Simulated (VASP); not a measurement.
# H in VASP: single point with PBE

Aim: the single point of H with PBE.

Everything below comes from runs of VASP 6.6.1. Logs are shortened: lines on timing, memory, paths and dates and some standing lists are left out, and cuts for length are marked.

## (1) The cell of the first run

The cell holds a sublattice, 2 atoms: a = 3.367 Å, b = 3.367 Å, c = 3.367 Å, α = 60.00°, β = 60.00°, γ = 60.00°.

## (2) Single point, PBE

INCAR reads:

```
ALGO     = Normal         # electronic algorithm
EDIFF    = 1E-6           # SCF threshold, eV
ENCUT    = 400            # plane-wave cutoff, eV
GGA      = PE             # functional
GGA_COMPAT= F            
ISIF     = 2              # what is computed and relaxed
ISMEAR   = 0              # smearing method
LASPH    = T              # aspherical terms in the spheres
LCHARG   = F              # write CHGCAR
LREAL    = F              # projectors in reciprocal space
LWAVE    = F              # write WAVECAR
NBANDS   = 8              # bands
NELM     = 120            # most SCF steps
PREC     = Accurate       # precision mode
SIGMA    = 0.1            # smearing width, eV
```

KPOINTS reads:

```
k-points
0
Gamma
  12 12 12
```

POSCAR reads:

```
H
1.0
    0.0000000000      2.3810671667      2.3810671667
    2.3810671667      0.0000000000      2.3810671667
    2.3810671667      2.3810671667      0.0000000000
H
2
Direct
    0.7500000000      0.7500000000      0.7500000000
    0.2500000000      0.2500000000      0.2500000000
```

Potentials or basis: VASP PAW PBE potentials, release 64 (H).

On the command line:

```
$ cat potpaw_PBE.64/H/POTCAR > POTCAR
$ mpirun -np 1 vasp_std > vasp.out
```

OUTCAR:

```text
EDIFF = 1E-6
   ENCUT = 400
   GGA = PE
   ISIF = 2
   ISMEAR = 0
   LASPH = T
   LREAL = F
   NELM = 120
   PREC = Accurate

 ion  position               nearest neighbor table
   1  0.750  0.750  0.750-
   2  0.250  0.250  0.250-

  LATTYP: Found a face centered cubic cell.
 ALAT       =     4.7621343334

  Lattice vectors:

 A1 = (   0.0000000000,   2.3810671667,   2.3810671667)
 A2 = (   2.3810671667,   0.0000000000,   2.3810671667)
 A3 = (   2.3810671667,   2.3810671667,   0.0000000000)

Analysis of symmetry for initial positions (statically):
=====================================================================
 Subroutine PRICEL returns following result:

  LATTYP: Found a simple cubic cell.
 ALAT       =     2.3810671667

  Lattice vectors:

 A1 = (  -2.3810671667,   0.0000000000,   0.0000000000)
 A2 = (   0.0000000000,   0.0000000000,   2.3810671667)
 A3 = (   0.0000000000,   2.3810671667,   0.0000000000)

   2 primitive cells build up your supercell.

 Routine SETGRP: Setting up the symmetry group for a
 face centered cubic supercell.

 Subroutine GETGRP returns: Found 48 space group operations
 (whereof 48 operations were pure point group operations)
 out of a pool of 48 trial point group operations.

The static configuration has the point symmetry O_h .

Analysis of symmetry for dynamics (positions and initial velocities):
=====================================================================
 Subroutine PRICEL returns following result:

  LATTYP: Found a simple cubic cell.
 ALAT       =     2.3810671667

  Lattice vectors:

 A1 = (  -2.3810671667,   0.0000000000,   0.0000000000)
 A2 = (   0.0000000000,   0.0000000000,   2.3810671667)
 A3 = (   0.0000000000,   2.3810671667,   0.0000000000)

   2 primitive cells build up your supercell.

 Routine SETGRP: Setting up the symmetry group for a
 face centered cubic supercell.

 Subroutine GETGRP returns: Found 48 space group operations
 (whereof 48 operations were pure point group operations)
 out of a pool of 48 trial point group operations.

The dynamic configuration has the point symmetry O_h .

 Subroutine INISYM returns: Found 48 space group operations
 (whereof 48 operations are pure point group operations),
 and found     2 'primitive' translations

----------------------------------------------------------------------------------------

                                     Primitive cell

  volume of cell :      13.4994

  direct lattice vectors                    reciprocal lattice vectors
    -2.381067167  0.000000000  0.000000000    -0.419979753  0.000000000  0.000000000
     0.000000000  0.000000000  2.381067167     0.000000000  0.000000000  0.419979753
     0.000000000  2.381067167  0.000000000     0.000000000  0.419979753  0.000000000

  length of vectors
     2.381067167  2.381067167  2.381067167     0.419979753  0.419979753  0.419979753

  position of ions in fractional coordinates (direct lattice)
     0.500000000  0.500000000  0.500000000

  ion indices of the primitive-cell ions
   primitive index   ion index
                 1           1

----------------------------------------------------------------------------------------

 KPOINTS: k-points

Automatic generation of k-mesh.
 Grid dimensions read from file:
 generate k-points for:   12   12   12

 Generating k-lattice:

  Cartesian coordinates                     Fractional coordinates (reciprocal lattice)
    -0.017499156  0.017499156  0.017499156     0.083333333  0.000000000  0.000000000
     0.017499156 -0.017499156  0.017499156     0.000000000  0.083333333  0.000000000
     0.017499156  0.017499156 -0.017499156     0.000000000  0.000000000  0.083333333

  Length of vectors
     0.030309428  0.030309428  0.030309428

  Shift w.r.t. Gamma in fractional coordinates (k-lattice)
     0.000000000  0.000000000  0.000000000

 Subroutine IBZKPT returns following result:
 ===========================================

 Found     72 irreducible k-points:

 Following reciprocal coordinates:
            Coordinates               Weight
  0.000000  0.000000  0.000000      1.000000
  0.083333  0.000000  0.000000      8.000000
  0.166667  0.000000  0.000000      8.000000
  0.250000  0.000000  0.000000      8.000000
  0.333333  0.000000  0.000000      8.000000
  0.416667  0.000000  0.000000      8.000000
[... 16 lines left out ...]
  0.500000  0.166667  0.000000     24.000000
 -0.416667  0.166667  0.000000     24.000000
 [... further k-points ...]
   k-points           NKPTS =     72   k-points in BZ     NKDIM =     72   number of bands    NBANDS=      8
   number of dos      NEDOS =    301   number of ions     NIONS =      2
   total plane-waves  NPLWV =  13824
   dimension x,y,z NGX =    24 NGY =   24 NGZ =   24
   dimension x,y,z NGXF=    48 NGYF=   48 NGZF=   48
   ions per type =               2
   NGX,Y,Z   is equivalent  to a cutoff of  11.85, 11.85, 11.85 a.u.
   NGXF,Y,Z  is equivalent  to a cutoff of  23.70, 23.70, 23.70 a.u.
 SYSTEM =  unknown system
   PREC   = accura    normal or accurate (medium, high low for compatibility)
   ISTART =      0    job   : 0-new  1-cont  2-samecut
   ICHARG =      2    charge: 1-file 2-atom 10-const
   ISPIN  =      1    spin polarized calculation?
   LNONCOLLINEAR =      F non collinear calculations
   LSORBIT =      F    spin-orbit coupling
   LASPH  =      T    aspherical Exc in radial PAW
   ENCUT  =  400.0 eV  29.40 Ry    5.42 a.u.   5.49  5.49  5.49*2*pi/ulx,y,z
   NELM   =    120;   NELMIN=  2; NELMDL= -5     # of ELM steps
   EDIFF  = 0.1E-05   stopping-criterion for ELM
   LREAL  =      F    real-space projection
   EDIFFG = 0.1E-04   stopping-criterion for IOM
   NSW    =      0    number of steps for IOM
   IBRION =     -1    ionic relax: 0-MD 1-quasi-New 2-CG
   NFREE  =      0    steps in history (QN), initial steepest desc. (CG)
   ISIF   =      2    stress and relaxation
   ISYM   =      2    0-nonsym 1-usesym 2-fastsym
   POTIM  = 0.5000    time-step for ionic-motion
   TEBEG  =    0.0;   TEEND  =   0.0 temperature during run
   PSTRESS=    0.0 pullay stress
   NELECT =       2.0000    total number of electrons
   NUPDOWN=      -1.0000    fix difference up-down
   EMIN   =  10.00;   EMAX   =-10.00  energy-range for DOS
   EFERMI =   0.00;   METHOD = LEGACY
   ISMEAR =     0;   SIGMA  =   0.10  broadening in eV -4-tet -1-fermi 0-gaus
   EFERMI_NEDOS =   21; number of points for ismear=-14 and -15
   IALGO  =     38    algorithm
   IMIX   =      4    mixing-type and parameters
     AMIX     =   0.40;   BMIX     =  1.00
     AMIX_MAG =   1.60;   BMIX_MAG =  1.00
  volume/ion in A,a.u.               =      13.50        91.10
  Fermi-wavevector in a.u.,A,eV,Ry     =   0.687548  1.299278  6.431781  0.472723
  Thomas-Fermi vector in A             =   1.768095
   LORBIT       =      0    0 simple, 1 ext, 2 COOP (PROOUT), +10 PAW based schemes
   GGA     = PE    functional components
   LHFCALC =     F    Hartree Fock is set to
   AEXX    =    0.0000 exact exchange contribution
   IVDW    =     0    specifies the selected vdW correction
   LEPSILON=     F    determine dielectric tensor
   LRPA    =     F    only Hartree local field effects (RPA)
 non-spin polarized calculation
 Gauss-broadening in eV      SIGMA  =   0.10
  energy-cutoff  :      400.00
  volume of cell :       27.00
 maximum number of plane-waves:       531
 NGX is ok and might be reduce to    24

 number of electron       2.0000001 magnetization

 Free energy of the ion-electron system (eV)
  ---------------------------------------------------
  ext. energy  EPLUGINS =         0.00000000
  ---------------------------------------------------
  free energy    TOTEN  =        -2.34501325 eV

  energy without entropy =       -2.33914370  energy(sigma->0) =       -2.34207848

 E-fermi :  -4.5412     XC(G=0):  -6.3175

 val. band max:       -4.5610195511   @ k =  -0.3333   0.3333   0.0833
 cond. band min:      -4.4996789823   @ k =  -0.4167   0.1667   0.0000
 fundamental gap:      0.0613405688
 Fermi energy:        -4.5412081750

 k-point     1 :       0.0000    0.0000    0.0000
  band No.  band energies     occupation
      1      -8.9294      2.00000
      2      -0.3161      0.00000
      3      11.7776      0.00000
      4      12.7980      0.00000
      5      12.7980      0.00000
      6      12.7980      0.00000
      7      15.6092      0.00000
      8      15.6092      0.00000

 k-point     2 :       0.0833    0.0000    0.0000
  band No.  band energies     occupation
      1      -8.8132      2.00000
      2      -0.4684      0.00000
      3      11.3962      0.00000
      4      11.7578      0.00000
      5      12.5526      0.00000
      6      12.5526      0.00000
      7      15.4772      0.00000
      8      16.1301      0.00000

 k-point     3 :       0.1667    0.0000    0.0000
  band No.  band energies     occupation
      1      -8.4670      2.00000
      2      -0.9366      0.00000
      3      10.0651      0.00000
      4      10.5175      0.00000
      5      12.1331      0.00000
      6      12.1331      0.00000
      7      16.0803      0.00000
      8      16.7781      0.00000

 k-point     4 :       0.2500    0.0000    0.0000
  band No.  band energies     occupation
      1      -7.8979      2.00000
      2      -1.7059      0.00000
      3       8.7062      0.00000
      4       9.5267      0.00000
      5      11.8385      0.00000
      6      11.8386      0.00000
      7      15.2794      0.00000
      8      15.2794      0.00000

 k-point     5 :       0.3333    0.0000    0.0000
  band No.  band energies     occupation
      1      -7.1208      2.00000
      2      -2.7244      0.00000
      3       7.8557      0.00000
      4       8.6381      0.00000
      5      11.7630      0.00000
      6      11.7630      0.00000
      7      14.0428      0.00000
      8      14.0428      0.00000
[... 177 lines left out ...]
 k-point    22 :       0.4167    0.1667    0.0000
  band No.  band energies     occupation
      1      -6.4892      2.00000
      2      -3.0181      0.00000
      3       6.1931      0.00000
      4       6.9391      0.00000
      5       9.4104      0.00000
      6      13.8241      0.00000
      7      15.3618      0.00000
      8      16.8335      0.00000

 k-point    23 :       0.5000    0.1667    0.0000
  band No.  band energies     occupation
      1      -5.5373      2.00000
      2      -4.0693      0.00000
      3       5.6271      0.00000
      4       6.6046      0.00000
      5       9.6504      0.00000
      6      12.9646      0.00000
      7      16.1512      0.00000
      8      16.4062      0.00000

 k-point    24 :      -0.4167    0.1667    0.0000
  band No.  band energies     occupation
      1      -5.1478      2.00000
      2      -4.4997      0.55699
      3       5.4233      0.00000
      4       6.7021      0.00000
      5      10.1615      0.00000
      6      12.2980      0.00000
      7      15.4970      0.00000
      8      17.1760      0.00000

 [... further k-points ...]
[... 5 lines left out ...]
  --------------------------------------------------------------------------------------
  -------------------------------------------------------------------------------------
  Total       -2.0244410     -2.0244410     -2.0244410      0.0000000     -0.0000000     -0.0000000
  in kB     -120.1353376   -120.1353376   -120.1353376      0.0000000     -0.0000000     -0.0000000
  external PRESSURE =    -120.1353376 kB  Pullay stress =       0.0000000 kB

 VOLUME and BASIS-vectors are now :
 -----------------------------------------------------------------------------
  energy-cutoff  :      400.00
  volume of cell :       27.00
      direct lattice vectors                 reciprocal lattice vectors
     0.000000000  2.381067167  2.381067167    -0.209989876  0.209989876  0.209989876
     2.381067167  0.000000000  2.381067167     0.209989876 -0.209989876  0.209989876
     2.381067167  2.381067167  0.000000000     0.209989876  0.209989876 -0.209989876

 POSITION                                       TOTAL-FORCE (eV/Angst)
 -----------------------------------------------------------------------------------
      3.57160      3.57160      3.57160         0.000000      0.000000     -0.000000
      1.19053      1.19053      1.19053        -0.000000     -0.000000      0.000000
 -----------------------------------------------------------------------------------
    total drift:                                0.000000      0.000000      0.000000

  FREE ENERGIE OF THE ION-ELECTRON SYSTEM (eV)
  ---------------------------------------------------
  free  energy   TOTEN  =        -2.3450132478 eV

  energy  without entropy=       -2.3391437038  energy(sigma->0) =       -2.34207848
```

Wall time 11 s (1 thread of AMD EPYC 7R43 (Zen 3), shared host); peak memory 0.1 GiB.

What came out:

```yaml
Free_energy: -2.3450 eV
Pressure: -12.0 GPa
Band_gap_on_the_k_mesh: zero (bands 1 and 2 overlap by 0.85 eV)
```

Levels at points of the mesh, in eV from the Fermi level:
```
           k point  band 1  band 2  band 3  band 4  band 5
(0.00, 0.00, 0.00)   -4.39    4.23   16.32   17.34   17.34
(0.50, 0.00, 0.00)   -0.52   -0.52   12.10   12.10   16.91
(0.50, 0.50, 0.00)   -0.82    2.01    6.38   12.01   12.01
```

The gap in the log of VASP goes by the Fermi energy; the results here count the filled bands.